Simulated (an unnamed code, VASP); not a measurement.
# One calculation of Te, two programs

File INCAR:

```
PREC = Accurate ; ENCUT = 520
EDIFF = 1E-6 ; ISMEAR = 0
SIGMA = 0.15 ; LREAL = False
LASPH = True ; NELM = 100
ALGO = Normal ; ISIF = 2
LWAVE = False ; LCHARG = True
GGA = PS ; LELF = True
LVHAR = True ; NBANDS = 9
```

File KPOINTS:

```
Automatic mesh
0
Gamma
  15 15 15
```

The input POSCAR:

```
Te
1.0
    2.3319165471      1.3463326462      1.6991898573
   -2.3319165471      1.3463326462      1.6991898573
    0.0000000000     -2.6926652923      1.6991898574
Te
1
Direct
    0.5000000000      0.5000000000      0.5000000000
```

Input for the unnamed code:

```yaml
crystal:
  lattice:
    - [2.3319165471, 1.3463326462, 1.6991898573]
    - [-2.3319165471, 1.3463326462, 1.6991898573]
    - [0.0, -2.6926652923, 1.6991898574]
  atoms:
    - { symbol: Te, position: [0.5, 0.5, 0.5] }
basis:
  ecutwfc: 420
kpoints:
  mp_grid: { grid: [15, 15, 15] }
hamiltonian:
  xc: pbesol
  pseudopotentials: { kind: paw }
scf:
  occupations: { method: gaussian, width: 0.15 }
output:
  forces: true
  stress: true
  eigenvalues: true
```

Alike in both runs: task single point; functional PBEsol; k mesh 15 × 15 × 15; occupations gaussian, width 0.15 eV; no spin polarisation.

```csv
,VASP,unnamed code
version,VASP 6.6.1,unnamed code
potentials or method,"VASP PAW PBE potentials, release 64 (Te)","scalar-relativistic, plane waves, PAW"
plane-wave cutoff (eV),520,420
valence electrons in the cell,6,16
```

VASP gave:

```
gap on the k mesh at the Fermi level (eV)                     : none
pressure (GPa)                                                : -1.8
traceless stress, the component that is largest in VASP (GPa) : 0.43
```

**Question.** Estimate the unnamed code's values.

**Answer.** gap on the k mesh at the Fermi level (eV): none; pressure (GPa): -1.9; traceless stress, the component that is largest in VASP (GPa): 0.44.

VASP's potentials were made for PBE, not for PBEsol. A gap of «none» marks a metal or a gap that the smearing closes. The functional is the same, so the differences come from potentials, cutoffs and numerics. VASP's potentials hold 6 valence electrons a cell and the unnamed code's 16, so a difference there can come from the potentials and not from the codes.

Neither program's run includes spin-orbit coupling.

Time and hardware:

|  | unnamed code | VASP |
| --- | --- | --- |
| wall time | 12 s | not given |
| run on | 1 thread | 1 core |
| processor | Arm Neoverse N1 | Intel Xeon 6975P-C (Granite Rapids) |
| launch command | `dft run input.yaml --threads 1 --pin off --max-ram 2048MiB --backend cpu --events-out ev --progress --plain --runs-dir out` | `mpirun -np 1 vasp_std > vasp.out` |

Each run was timed once on a shared host, so it is rough. A time includes anything else that the run computed. The unnamed code was a development build. These times show the scale of the cost.
